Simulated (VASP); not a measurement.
# As3Se (R-3c) in VASP: single point with PBE

Aim: the single point of As3Se with PBE.

Everything below comes from runs of VASP 6.6.1. Logs are shortened: lines on timing, memory, paths and dates and some standing lists are left out, and cuts for length are marked.

## 1. The cell of the first run

Symmetry: R-3c, No. 167, trigonal system. The conventional cell has a = 6.428 Å, b = 6.428 Å, c = 16.227 Å, α = 90.00°, β = 90.00°, γ = 120.00°. Within 3.1 Å of As (site symmetry 2) lie 2 Se at 2.34 Å. Se (site symmetry -3) has 6 As at 2.34 Å within 3.1 Å.

## 2. Single point, PBE

The input, INCAR:

```
SYSTEM = As3Se
  PREC = Accurate
  ENCUT = 500
  EDIFF = 1E-6
  ISMEAR = 0
  SIGMA = 0.1
  LREAL = .FALSE.
  LASPH = .TRUE.
  NELM = 120
  ALGO = Normal
  ISIF = 2
  LWAVE = .FALSE.
  LCHARG = .FALSE.
  GGA = PE
  NBANDS = 31
  GGA_COMPAT = .FALSE.
```

The input, KPOINTS:

```
regular mesh
0
G
  3 3 3
  0 0 0
```

The input, POSCAR:

```
As3Se
1.0
    3.2140535476      1.8556346808      5.4088787461
   -3.2140535476      1.8556346808      5.4088787461
    0.0000000000     -3.7112693617      5.4088787461
As Se
6 2
Direct
    0.1775000000      0.3225000000      0.7500000000
    0.7500000000      0.1775000000      0.3225000000
    0.3225000000      0.7500000000      0.1775000000
    0.8225000000      0.6775000000      0.2500000000
    0.2500000000      0.8225000000      0.6775000000
    0.6775000000      0.2500000000      0.8225000000
    0.5000000000      0.5000000000      0.5000000000
    0.0000000000      0.0000000000      0.0000000000
```

Potentials or basis: VASP PAW PBE potentials, release 64 (As, Se).

Run with:

```sh
> cat potpaw_PBE.64/As/POTCAR potpaw_PBE.64/Se/POTCAR > POTCAR
> mpirun -np 1 vasp_std > vasp.out
```

OUTCAR:

```text
SYSTEM = As3Se
   PREC = Accurate
   ENCUT = 500
   EDIFF = 1E-6
   ISMEAR = 0
   LREAL = .FALSE.
   LASPH = .TRUE.
   NELM = 120
   ISIF = 2
   GGA = PE

 ion  position               nearest neighbor table
   1  0.178  0.322  0.750-   7 2.34   8 2.34
   2  0.750  0.178  0.322-   8 2.34   7 2.34
   3  0.322  0.750  0.178-   7 2.34   8 2.34
   4  0.822  0.678  0.250-   7 2.34   8 2.34
   5  0.250  0.822  0.678-   8 2.34   7 2.34
   6  0.678  0.250  0.822-   7 2.34   8 2.34
   7  0.500  0.500  0.500-   1 2.34   4 2.34   3 2.34   6 2.34   5 2.34   2 2.34
   8  0.000  0.000  0.000-   1 2.34   4 2.34   2 2.34   5 2.34   3 2.34   6 2.34

  LATTYP: Found a trigonal (rhomboedric) cell.
 ALAT       =     6.5596866972
 COS(alpha) =     0.5198576460

  Lattice vectors:

 A1 = (   3.2140535476,   1.8556346808,   5.4088787461)
 A2 = (  -3.2140535476,   1.8556346808,   5.4088787461)
 A3 = (   0.0000000000,  -3.7112693617,   5.4088787461)

Analysis of symmetry for initial positions (statically):
=====================================================================
 Subroutine PRICEL returns:
 Original cell was already a primitive cell.

 Routine SETGRP: Setting up the symmetry group for a
 trigonal (rhombohedral) supercell.

 Subroutine GETGRP returns: Found 12 space group operations
 (whereof  6 operations were pure point group operations)
 out of a pool of 12 trial point group operations.

The static configuration has the point symmetry S_6 .
 The point group associated with its full space group is D_3d.

Analysis of symmetry for dynamics (positions and initial velocities):
=====================================================================
 Subroutine PRICEL returns:
 Original cell was already a primitive cell.

 Routine SETGRP: Setting up the symmetry group for a
 trigonal (rhombohedral) supercell.

 Subroutine GETGRP returns: Found 12 space group operations
 (whereof  6 operations were pure point group operations)
 out of a pool of 12 trial point group operations.

The dynamic configuration has the point symmetry S_6 .
 The point group associated with its full space group is D_3d.

 Subroutine INISYM returns: Found 12 space group operations
 (whereof  6 operations are pure point group operations),
 and found     1 'primitive' translations

----------------------------------------------------------------------------------------

                                     Primitive cell

  volume of cell :     193.5549

  direct lattice vectors                    reciprocal lattice vectors
     3.214053548  1.855634681  5.408878746     0.155566792  0.089816529  0.061627067
    -3.214053548  1.855634681  5.408878746    -0.155566792  0.089816529  0.061627067
     0.000000000 -3.711269362  5.408878746     0.000000000 -0.179633059  0.061627067

  length of vectors
     6.559686697  6.559686697  6.559686697     0.189910324  0.189910324  0.189910324

  position of ions in fractional coordinates (direct lattice)
     0.177500000  0.322500000  0.750000000
     0.750000000  0.177500000  0.322500000
     0.322500000  0.750000000  0.177500000
     0.822500000  0.677500000  0.250000000
     0.250000000  0.822500000  0.677500000
     0.677500000  0.250000000  0.822500000
     0.500000000  0.500000000  0.500000000
     0.000000000  0.000000000  0.000000000

  ion indices of the primitive-cell ions
   primitive index   ion index
                 1           1
                 2           2
                 3           3
                 4           4
                 5           5
                 6           6
                 7           7
                 8           8

----------------------------------------------------------------------------------------

 KPOINTS: regular mesh

Automatic generation of k-mesh.
 Grid dimensions read from file:
 generate k-points for:    3    3    3

 Generating k-lattice:

  Cartesian coordinates                     Fractional coordinates (reciprocal lattice)
     0.051855597  0.029938843  0.020542356     0.333333333  0.000000000  0.000000000
    -0.051855597  0.029938843  0.020542356     0.000000000  0.333333333  0.000000000
     0.000000000 -0.059877686  0.020542356     0.000000000  0.000000000  0.333333333

  Length of vectors
     0.063303441  0.063303441  0.063303441

  Shift w.r.t. Gamma in fractional coordinates (k-lattice)
     0.000000000  0.000000000  0.000000000

 Subroutine IBZKPT returns following result:
 ===========================================

 Found      6 irreducible k-points:

 Following reciprocal coordinates:
            Coordinates               Weight
  0.000000  0.000000  0.000000      1.000000
  0.333333  0.000000  0.000000      6.000000
  0.333333  0.333333  0.000000      6.000000
 -0.333333  0.333333  0.000000      6.000000
  0.333333  0.333333  0.333333      2.000000
 -0.333333  0.333333  0.333333      6.000000
   k-points           NKPTS =      6   k-points in BZ     NKDIM =      6   number of bands    NBANDS=     31
   number of dos      NEDOS =    301   number of ions     NIONS =      8
   total plane-waves  NPLWV = 110592
   dimension x,y,z NGX =    48 NGY =   48 NGZ =   48
   dimension x,y,z NGXF=    96 NGYF=   96 NGZF=   96
   ions per type =               6   2
   NGX,Y,Z   is equivalent  to a cutoff of  12.16, 12.16, 12.16 a.u.
   NGXF,Y,Z  is equivalent  to a cutoff of  24.33, 24.33, 24.33 a.u.
 SYSTEM =  As3Se
   PREC   = accura    normal or accurate (medium, high low for compatibility)
   ISTART =      0    job   : 0-new  1-cont  2-samecut
   ICHARG =      2    charge: 1-file 2-atom 10-const
   ISPIN  =      1    spin polarized calculation?
   LNONCOLLINEAR =      F non collinear calculations
   LSORBIT =      F    spin-orbit coupling
   LASPH  =      T    aspherical Exc in radial PAW
   ENCUT  =  500.0 eV  36.75 Ry    6.06 a.u.  11.96 11.96 11.96*2*pi/ulx,y,z
   NELM   =    120;   NELMIN=  2; NELMDL= -5     # of ELM steps
   EDIFF  = 0.1E-05   stopping-criterion for ELM
   LREAL  =      F    real-space projection
   EDIFFG = 0.1E-04   stopping-criterion for IOM
   NSW    =      0    number of steps for IOM
   IBRION =     -1    ionic relax: 0-MD 1-quasi-New 2-CG
   NFREE  =      0    steps in history (QN), initial steepest desc. (CG)
   ISIF   =      2    stress and relaxation
   ISYM   =      2    0-nonsym 1-usesym 2-fastsym
   POTIM  = 0.5000    time-step for ionic-motion
   TEBEG  =    0.0;   TEEND  =   0.0 temperature during run
   PSTRESS=    0.0 pullay stress
   NELECT =      42.0000    total number of electrons
   NUPDOWN=      -1.0000    fix difference up-down
   EMIN   =  10.00;   EMAX   =-10.00  energy-range for DOS
   EFERMI =   0.00;   METHOD = LEGACY
   ISMEAR =     0;   SIGMA  =   0.10  broadening in eV -4-tet -1-fermi 0-gaus
   EFERMI_NEDOS =   21; number of points for ismear=-14 and -15
   IALGO  =     38    algorithm
   IMIX   =      4    mixing-type and parameters
     AMIX     =   0.40;   BMIX     =  1.00
     AMIX_MAG =   1.60;   BMIX_MAG =  1.00
  volume/ion in A,a.u.               =      24.19       163.27
  Fermi-wavevector in a.u.,A,eV,Ry     =   0.983762  1.859040 13.167542  0.967787
  Thomas-Fermi vector in A             =   2.114944
   LORBIT       =      0    0 simple, 1 ext, 2 COOP (PROOUT), +10 PAW based schemes
   GGA     = PE    functional components
   LHFCALC =     F    Hartree Fock is set to
   AEXX    =    0.0000 exact exchange contribution
   IVDW    =     0    specifies the selected vdW correction
   LEPSILON=     F    determine dielectric tensor
   LRPA    =     F    only Hartree local field effects (RPA)
 non-spin polarized calculation
 Gauss-broadening in eV      SIGMA  =   0.10
  energy-cutoff  :      500.00
  volume of cell :      193.55
 maximum number of plane-waves:      4921
   NGX = 23   NGY = 23   NGZ = 23

 number of electron      41.9999997 magnetization

 Free energy of the ion-electron system (eV)
  ---------------------------------------------------
  ext. energy  EPLUGINS =         0.00000000
  ---------------------------------------------------
  free energy    TOTEN  =       -23.76715173 eV

  energy without entropy =      -23.74578914  energy(sigma->0) =      -23.75647043

 E-fermi :   4.2328     XC(G=0):  -9.2520

 val. band max:        4.2218239265   @ k =  -0.3333   0.3333   0.3333
 cond. band min:       4.3239605693   @ k =  -0.3333   0.3333   0.0000
 fundamental gap:      0.1021366428
 Fermi energy:         4.2327829707

 k-point     1 :       0.0000    0.0000    0.0000
  band No.  band energies     occupation
      1     -13.6942      2.00000
      2     -12.5539      2.00000
      3      -8.0385      2.00000
      4      -8.0025      2.00000
      5      -8.0025      2.00000
      6      -5.8860      2.00000
[... 23 lines left out ...]
     30       8.3429      0.00000
     31       8.9790      0.00000

 k-point     2 :       0.3333    0.0000    0.0000
  band No.  band energies     occupation
      1     -13.4542      2.00000
      2     -12.8950      2.00000
      3      -7.7362      2.00000
      4      -7.7269      2.00000
      5      -7.4505      2.00000
      6      -6.8570      2.00000
[... 23 lines left out ...]
     30       8.8259      0.00000
     31       9.4680      0.00000

 k-point     3 :       0.3333    0.3333    0.0000
  band No.  band energies     occupation
      1     -13.4398      2.00000
      2     -12.8744      2.00000
      3      -8.1504      2.00000
      4      -8.1404      2.00000
      5      -7.9210      2.00000
      6      -6.2904      2.00000
[... 23 lines left out ...]
     30       8.7080      0.00000
     31       9.1448      0.00000

 k-point     4 :      -0.3333    0.3333    0.0000
  band No.  band energies     occupation
      1     -13.1736      2.00000
      2     -13.1722      2.00000
      3      -8.2782      2.00000
      4      -7.8510      2.00000
      5      -7.7230      2.00000
      6      -6.7318      2.00000
[... 23 lines left out ...]
     30       9.1510      0.00000
     31      10.0499      0.00000

 k-point     5 :       0.3333    0.3333    0.3333
  band No.  band energies     occupation
      1     -13.4573      2.00000
      2     -12.8994      2.00000
      3      -7.7143      2.00000
      4      -7.7143      2.00000
      5      -7.4531      2.00000
      6      -6.8455      2.00000
[... 23 lines left out ...]
     30       9.3908      0.00000
     31       9.5187      0.00000

 k-point     6 :      -0.3333    0.3333    0.3333
  band No.  band energies     occupation
      1     -13.1757      2.00000
      2     -13.1738      2.00000
      3      -8.2782      2.00000
      4      -7.8485      2.00000
      5      -7.7095      2.00000
      6      -6.7290      2.00000
[... 23 lines left out ...]
     30       9.4979      0.00000
     31       9.8953      0.00000

------------------------ aborting loop because EDIFF is reached ----------------------------------------

  FORCE on cell =-STRESS in cart. coord.  units (eV):
  Direction    XX          YY          ZZ          XY          YZ          ZX
  --------------------------------------------------------------------------------------
  -------------------------------------------------------------------------------------
  Total       20.7239372     20.7239372     20.1038384     -0.0000000     -0.0000000     -0.0000000
  in kB      171.5452771    171.5452771    166.4123229     -0.0000000     -0.0000000     -0.0000000
  external PRESSURE =     169.8342924 kB  Pullay stress =       0.0000000 kB

 VOLUME and BASIS-vectors are now :
 -----------------------------------------------------------------------------
  energy-cutoff  :      500.00
  volume of cell :      193.55
      direct lattice vectors                 reciprocal lattice vectors
     3.214053548  1.855634681  5.408878746     0.155566792  0.089816529  0.061627067
    -3.214053548  1.855634681  5.408878746    -0.155566792  0.089816529  0.061627067
     0.000000000 -3.711269362  5.408878746     0.000000000 -0.179633059  0.061627067

 POSITION                                       TOTAL-FORCE (eV/Angst)
 -----------------------------------------------------------------------------------
     -0.46604     -1.85563      6.76110        -1.088309     -0.000000     -0.000000
      1.84005      0.52422      6.76110         0.544155     -0.942503      0.000000
     -1.37401      1.33142      6.76110         0.544155      0.942503      0.000000
      0.46604      1.85563      9.46554         1.088309     -0.000000      0.000000
     -1.84005     -0.52422      9.46554        -0.544155      0.942503      0.000000
      1.37401     -1.33142      9.46554        -0.544155     -0.942503      0.000000
      0.00000     -0.00000      8.11332        -0.000000     -0.000000      0.000000
      0.00000      0.00000      0.00000        -0.000000      0.000000      0.000000
 -----------------------------------------------------------------------------------
    total drift:                               -0.000000      0.000000     -0.000000

  FREE ENERGIE OF THE ION-ELECTRON SYSTEM (eV)
  ---------------------------------------------------
  free  energy   TOTEN  =       -23.7671517290 eV

  energy  without entropy=      -23.7457891350  energy(sigma->0) =      -23.75647043
```

Wall time 45 s (1 thread of Intel Xeon 8481C, shared host); peak memory 0.33 GiB.

Results:

- Free energy: -23.7672 eV
- Pressure: 17.0 GPa
- Largest force: 1.088 eV/Å
- Band gap on the k mesh: zero (bands 21 and 22 overlap by 0.51 eV)

Forces in eV/Å, atoms in the order of the input:
```
As  -1.088  0.000  0.000
As   0.544 -0.943  0.000
As   0.544  0.943  0.000
As   1.088  0.000  0.000
As  -0.544  0.943  0.000
As  -0.544 -0.943  0.000
Se   0.000  0.000  0.000
Se   0.000  0.000  0.000
```

Stress tensor (GPa, compression positive):
```
17.15  0.00  0.00
 0.00 17.15  0.00
 0.00  0.00 16.64
```

Caveat: the k points lie up to 0.40 Å⁻¹ apart, too coarse for converged energies and pressures of a metal; forces of over 1 eV/Å act on the atoms, so gaps and moduli don't describe the material at rest.

The gap in the log of VASP goes by the Fermi energy; the results here count the filled bands.